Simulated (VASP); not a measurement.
# Ga (P2_1/m) in VASP: single point with LDA

Aim: the single point of Ga with LDA.

Program: VASP 6.6.1. These are calculated values, not measurements. Logs are shortened: lines on timing, memory, paths and dates and some standing lists are left out, and cuts for length are marked.

## (1) The cell of the first run

Symmetry: P2_1/m, No. 11, monoclinic system. The conventional cell has a = 2.778 Å, b = 3.282 Å, c = 4.210 Å, α = 90.00°, β = 108.61°, γ = 90.00°. Ga (site symmetry m) has 10 Ga at 2.71 to 3.28 Å within 3.6 Å.

## (2) Single point, LDA

INCAR reads:

```
SYSTEM = Ga
PREC     = Accurate       ! precision mode
ENCUT    = 500            ! plane-wave cutoff, eV
EDIFF    = 1E-6           ! SCF threshold, eV
ISMEAR   = 0              ! smearing method
SIGMA    = 0.1            ! smearing width, eV
LREAL    = .FALSE.        ! projectors in reciprocal space
LASPH    = .TRUE.         ! aspherical terms in the spheres
NELM     = 120            ! most SCF steps
ALGO     = Normal         ! electronic algorithm
ISIF     = 2              ! what is computed and relaxed
LWAVE    = .FALSE.        ! write WAVECAR
LCHARG   = .TRUE.         ! write CHGCAR
GGA      = CA             ! functional
LELF     = .TRUE.         ! ELF
LVHAR    = .TRUE.       
NBANDS   = 20             ! bands
GGA_COMPAT= .FALSE.
```

KPOINTS reads:

```
Automatic mesh
0
G
  6 6 4
  0 0 0
```

POSCAR reads:

```
Ga
1.0
    2.7784220849      0.0000000000      0.0000000000
    0.0000000000      3.2816087900      0.0000000000
   -1.3434310986      0.0000000000      3.9902731763
Ga
2
Direct
    0.8654037300      0.2500000000      0.2298331700
    0.1345962700      0.7500000000      0.7701668300
```

Potentials or basis: VASP PAW LDA potentials, release 64 (Ga_d).

Run with:

```
cat potpaw_LDA.64/Ga_d/POTCAR > POTCAR
mpirun -np 1 vasp_std > vasp.out
```

OUTCAR:

```text
SYSTEM = Ga
   PREC = Accurate
   ENCUT = 500
   EDIFF = 1E-6
   ISMEAR = 0
   LREAL = .FALSE.
   LASPH = .TRUE.
   NELM = 120
   ISIF = 2
   GGA = CA

 ion  position               nearest neighbor table
   1  0.865  0.250  0.230-   2 2.71   2 2.71   2 2.81   2 2.81   2 2.84   2 2.84
   2  0.135  0.750  0.770-   1 2.71   1 2.71   1 2.81   1 2.81   1 2.84   1 2.84

  LATTYP: Found a simple monoclinic cell.
 ALAT       =     2.7784220849
 B/A-ratio  =     1.1811052064
 C/A-ratio  =     1.5153762184
 COS(beta)  =    -0.3190778872

  Lattice vectors:

 A1 = (   2.7784220849,   0.0000000000,   0.0000000000)
 A2 = (   0.0000000000,   3.2816087900,   0.0000000000)
 A3 = (  -1.3434310986,   0.0000000000,   3.9902731763)

Analysis of symmetry for initial positions (statically):
=====================================================================
 Subroutine PRICEL returns:
 Original cell was already a primitive cell.

 Routine SETGRP: Setting up the symmetry group for a
 simple monoclinic supercell.

 Subroutine GETGRP returns: Found  4 space group operations
 (whereof  2 operations were pure point group operations)
 out of a pool of  4 trial point group operations.

The static configuration has the point symmetry S_2 .
 The point group associated with its full space group is C_2h.

Analysis of symmetry for dynamics (positions and initial velocities):
=====================================================================
 Subroutine PRICEL returns:
 Original cell was already a primitive cell.

 Routine SETGRP: Setting up the symmetry group for a
 simple monoclinic supercell.

 Subroutine GETGRP returns: Found  4 space group operations
 (whereof  2 operations were pure point group operations)
 out of a pool of  4 trial point group operations.

The dynamic configuration has the point symmetry S_2 .
 The point group associated with its full space group is C_2h.

 Subroutine INISYM returns: Found  4 space group operations
 (whereof  2 operations are pure point group operations),
 and found     1 'primitive' translations

----------------------------------------------------------------------------------------

                                     Primitive cell

  volume of cell :      36.3821

  direct lattice vectors                    reciprocal lattice vectors
     2.778422085  0.000000000  0.000000000     0.359916517  0.000000000  0.121175424
     0.000000000  3.281608790  0.000000000     0.000000000  0.304728584  0.000000000
    -1.343431099  0.000000000  3.990273176     0.000000000  0.000000000  0.250609408

  length of vectors
     2.778422085  3.281608790  4.210354752     0.379767538  0.304728584  0.250609408

  position of ions in fractional coordinates (direct lattice)
     0.865403730  0.250000000  0.229833170
     0.134596270  0.750000000  0.770166830

  ion indices of the primitive-cell ions
   primitive index   ion index
                 1           1
                 2           2

----------------------------------------------------------------------------------------

 KPOINTS: Automatic mesh

Automatic generation of k-mesh.
 Grid dimensions read from file:
 generate k-points for:    6    6    4

 Generating k-lattice:

  Cartesian coordinates                     Fractional coordinates (reciprocal lattice)
     0.059986086  0.000000000  0.020195904     0.166666667  0.000000000 -0.000000000
     0.000000000  0.050788097  0.000000000     0.000000000  0.166666667  0.000000000
     0.000000000  0.000000000  0.062652352     0.000000000  0.000000000  0.250000000

  Length of vectors
     0.063294590  0.050788097  0.062652352

  Shift w.r.t. Gamma in fractional coordinates (k-lattice)
     0.000000000  0.000000000  0.000000000

 Subroutine IBZKPT returns following result:
 ===========================================

 Found     56 irreducible k-points:

 Following reciprocal coordinates:
            Coordinates               Weight
  0.000000  0.000000  0.000000      1.000000
  0.166667  0.000000 -0.000000      2.000000
  0.333333  0.000000  0.000000      2.000000
  0.500000  0.000000 -0.000000      1.000000
  0.000000  0.166667  0.000000      2.000000
  0.166667  0.166667 -0.000000      4.000000
[... 16 lines left out ...]
  0.000000  0.166667  0.250000      4.000000
  0.166667  0.166667  0.250000      4.000000
 [... further k-points ...]
   k-points           NKPTS =     56   k-points in BZ     NKDIM =     56   number of bands    NBANDS=     20
   number of dos      NEDOS =    301   number of ions     NIONS =      2
   total plane-waves  NPLWV =  15360
   dimension x,y,z NGX =    20 NGY =   24 NGZ =   32
   dimension x,y,z NGXF=    40 NGYF=   48 NGZF=   64
   ions per type =               2
   NGX,Y,Z   is equivalent  to a cutoff of  11.97, 12.16, 12.64 a.u.
   NGXF,Y,Z  is equivalent  to a cutoff of  23.93, 24.32, 25.27 a.u.
 SYSTEM =  Ga
   PREC   = accura    normal or accurate (medium, high low for compatibility)
   ISTART =      0    job   : 0-new  1-cont  2-samecut
   ICHARG =      2    charge: 1-file 2-atom 10-const
   ISPIN  =      1    spin polarized calculation?
   LNONCOLLINEAR =      F non collinear calculations
   LSORBIT =      F    spin-orbit coupling
   LASPH  =      T    aspherical Exc in radial PAW
   ENCUT  =  500.0 eV  36.75 Ry    6.06 a.u.   5.07  5.98  7.68*2*pi/ulx,y,z
   NELM   =    120;   NELMIN=  2; NELMDL= -5     # of ELM steps
   EDIFF  = 0.1E-05   stopping-criterion for ELM
   LREAL  =      F    real-space projection
   EDIFFG = 0.1E-04   stopping-criterion for IOM
   NSW    =      0    number of steps for IOM
   IBRION =     -1    ionic relax: 0-MD 1-quasi-New 2-CG
   NFREE  =      0    steps in history (QN), initial steepest desc. (CG)
   ISIF   =      2    stress and relaxation
   ISYM   =      2    0-nonsym 1-usesym 2-fastsym
   POTIM  = 0.5000    time-step for ionic-motion
   TEBEG  =    0.0;   TEEND  =   0.0 temperature during run
   PSTRESS=    0.0 pullay stress
   NELECT =      26.0000    total number of electrons
   NUPDOWN=      -1.0000    fix difference up-down
   EMIN   =  10.00;   EMAX   =-10.00  energy-range for DOS
   EFERMI =   0.00;   METHOD = LEGACY
   ISMEAR =     0;   SIGMA  =   0.10  broadening in eV -4-tet -1-fermi 0-gaus
   EFERMI_NEDOS =   21; number of points for ismear=-14 and -15
   IALGO  =     38    algorithm
   IMIX   =      4    mixing-type and parameters
     AMIX     =   0.40;   BMIX     =  1.00
     AMIX_MAG =   1.60;   BMIX_MAG =  1.00
  volume/ion in A,a.u.               =      18.19       122.76
  Fermi-wavevector in a.u.,A,eV,Ry     =   1.463648  2.765894 29.147302  2.142266
  Thomas-Fermi vector in A             =   2.579718
   LORBIT       =      0    0 simple, 1 ext, 2 COOP (PROOUT), +10 PAW based schemes
   GGA     = CA    functional components
   LHFCALC =     F    Hartree Fock is set to
   AEXX    =    0.0000 exact exchange contribution
   IVDW    =     0    specifies the selected vdW correction
   LEPSILON=     F    determine dielectric tensor
   LRPA    =     F    only Hartree local field effects (RPA)
 non-spin polarized calculation
 Gauss-broadening in eV      SIGMA  =   0.10
  energy-cutoff  :      500.00
  volume of cell :       36.38
 maximum number of plane-waves:       938
   NGX = 11   NGY = 11   NGZ = 15

 number of electron      26.0000019 magnetization

 Free energy of the ion-electron system (eV)
  ---------------------------------------------------
  ext. energy  EPLUGINS =         0.00000000
  ---------------------------------------------------
  free energy    TOTEN  =        -7.13230352 eV

  energy without entropy =       -7.12803795  energy(sigma->0) =       -7.13017074

 E-fermi :   5.4330     XC(G=0): -11.4661

 val. band max:        5.4257854905   @ k =  -0.3333   0.1667   0.2500
 cond. band min:       5.5177223450   @ k =   0.5000   0.0000   0.5000
 fundamental gap:      0.0919368544
 Fermi energy:         5.4329558394

 k-point     1 :       0.0000    0.0000    0.0000
  band No.  band energies     occupation
      1      -9.6783      2.00000
      2      -9.6724      2.00000
      3      -9.6082      2.00000
      4      -9.6003      2.00000
      5      -9.3431      2.00000
      6      -9.3431      2.00000
[... 12 lines left out ...]
     19      16.5725      0.00000
     20      18.6253      0.00000

 k-point     2 :       0.1667    0.0000   -0.0000
  band No.  band energies     occupation
      1      -9.6533      2.00000
      2      -9.6412      2.00000
      3      -9.5609      2.00000
      4      -9.4992      2.00000
      5      -9.3885      2.00000
      6      -9.3779      2.00000
[... 12 lines left out ...]
     19      17.1849      0.00000
     20      20.6618      0.00000

 k-point     3 :       0.3333    0.0000    0.0000
  band No.  band energies     occupation
      1      -9.6211      2.00000
      2      -9.5900      2.00000
      3      -9.4993      2.00000
      4      -9.4837      2.00000
      5      -9.4815      2.00000
      6      -9.3541      2.00000
[... 12 lines left out ...]
     19      17.4241      0.00000
     20      18.7157      0.00000

 k-point     4 :       0.5000    0.0000   -0.0000
  band No.  band energies     occupation
      1      -9.6083      2.00000
      2      -9.6017      2.00000
      3      -9.5361      2.00000
      4      -9.5001      2.00000
      5      -9.4855      2.00000
      6      -9.3570      2.00000
[... 12 lines left out ...]
     19      16.3007      0.00000
     20      17.0279      0.00000

 k-point     5 :       0.0000    0.1667    0.0000
  band No.  band energies     occupation
      1      -9.6921      2.00000
      2      -9.6311      2.00000
      3      -9.6022      2.00000
      4      -9.5637      2.00000
      5      -9.3832      2.00000
      6      -9.3797      2.00000
[... 12 lines left out ...]
     19      16.1536      0.00000
     20      18.5068      0.00000
[... 353 lines left out ...]
      6      -9.3720      2.00000
[... 12 lines left out ...]
     19      18.0080      0.00000
     20      19.5718      0.00000

 k-point    22 :      -0.1667    0.0000    0.2500
  band No.  band energies     occupation
      1      -9.6304      2.00000
      2      -9.6287      2.00000
      3      -9.5812      2.00000
      4      -9.4749      2.00000
      5      -9.4033      2.00000
      6      -9.3965      2.00000
[... 12 lines left out ...]
     19      16.3475      0.00000
     20      22.0357      0.00000

 k-point    23 :       0.0000    0.1667    0.2500
  band No.  band energies     occupation
      1      -9.6911      2.00000
      2      -9.6091      2.00000
      3      -9.5747      2.00000
      4      -9.5105      2.00000
      5      -9.4148      2.00000
      6      -9.3514      2.00000
[... 12 lines left out ...]
     19      17.8511      0.00000
     20      18.3630      0.00000

 k-point    24 :       0.1667    0.1667    0.2500
  band No.  band energies     occupation
      1      -9.6213      2.00000
      2      -9.5759      2.00000
      3      -9.5281      2.00000
      4      -9.4489      2.00000
      5      -9.4256      2.00000
      6      -9.4119      2.00000
[... 12 lines left out ...]
     19      17.8326      0.00000
     20      18.9807      0.00000

 [... further k-points ...]

------------------------ aborting loop because EDIFF is reached ----------------------------------------

  FORCE on cell =-STRESS in cart. coord.  units (eV):
  Direction    XX          YY          ZZ          XY          YZ          ZX
  --------------------------------------------------------------------------------------
  -------------------------------------------------------------------------------------
  Total       -0.2731217     -0.6207173     -1.0769950      0.0000000      0.0000000      0.2100984
  in kB      -12.0276028    -27.3348549    -47.4281988      0.0000000      0.0000000      9.2522119
  external PRESSURE =     -28.9302188 kB  Pullay stress =       0.0000000 kB

 VOLUME and BASIS-vectors are now :
 -----------------------------------------------------------------------------
  energy-cutoff  :      500.00
  volume of cell :       36.38
      direct lattice vectors                 reciprocal lattice vectors
     2.778422085  0.000000000  0.000000000     0.359916517  0.000000000  0.121175424
     0.000000000  3.281608790  0.000000000     0.000000000  0.304728584  0.000000000
    -1.343431099  0.000000000  3.990273176     0.000000000  0.000000000  0.250609408

 POSITION                                       TOTAL-FORCE (eV/Angst)
 -----------------------------------------------------------------------------------
      2.09569      0.82040      0.91710         0.018674     -0.000000     -0.010316
     -0.66070      2.46121      3.07318        -0.018674      0.000000      0.010316
 -----------------------------------------------------------------------------------
    total drift:                               -0.000000      0.000000      0.000000

  FREE ENERGIE OF THE ION-ELECTRON SYSTEM (eV)
  ---------------------------------------------------
  free  energy   TOTEN  =        -7.1323035205 eV

  energy  without entropy=       -7.1280379503  energy(sigma->0) =       -7.13017074
```

Run time: 18 s. Hardware: 1 thread of Intel Xeon 8481C, shared host; peak memory 0.15 GiB.

Results:

```yaml
Free_energy: -7.1323 eV
Pressure: -2.9 GPa
Largest_force: 0.021 eV/Å
Band_gap_on_the_k_mesh: zero (bands 13 and 14 overlap by 8.35 eV)
```

Forces on the atoms (eV/Å):
```
Ga   0.019  0.000 -0.010
Ga  -0.019  0.000  0.010
```

Levels at points of the mesh, in eV from the Fermi level:
| k point | band 11 | band 12 | band 13 | band 14 | band 15 | band 16 |
| --- | --- | --- | --- | --- | --- | --- |
| (0.00, 0.00, 0.00) | -11.25 | -1.91 | -1.38 | 1.94 | 5.86 | 9.27 |
| (0.50, 0.00, 0.00) | -6.15 | -5.12 | -1.24 | 0.33 | 6.25 | 6.66 |
| (0.00, 0.50, 0.00) | -7.69 | -7.69 | 1.89 | 1.89 | 2.82 | 2.82 |
| (0.50, 0.50, 0.00) | -2.80 | -2.80 | -1.58 | -1.58 | 2.31 | 2.31 |
| (0.00, 0.00, 0.50) | -9.25 | -8.35 | 4.15 | 5.19 | 6.29 | 6.52 |
| (0.50, 0.00, 0.50) | -6.04 | -5.10 | -1.41 | 0.08 | 6.36 | 6.93 |
| (0.00, 0.50, 0.50) | -5.90 | -5.90 | -4.20 | -4.20 | 10.80 | 10.80 |
| (0.50, 0.50, 0.50) | -2.70 | -2.70 | -1.57 | -1.57 | 2.09 | 2.09 |

Caveat: the k points lie up to 0.40 Å⁻¹ apart, too coarse for converged energies and pressures of a metal.

The gap in the log of VASP goes by the Fermi energy; the results here count the filled bands.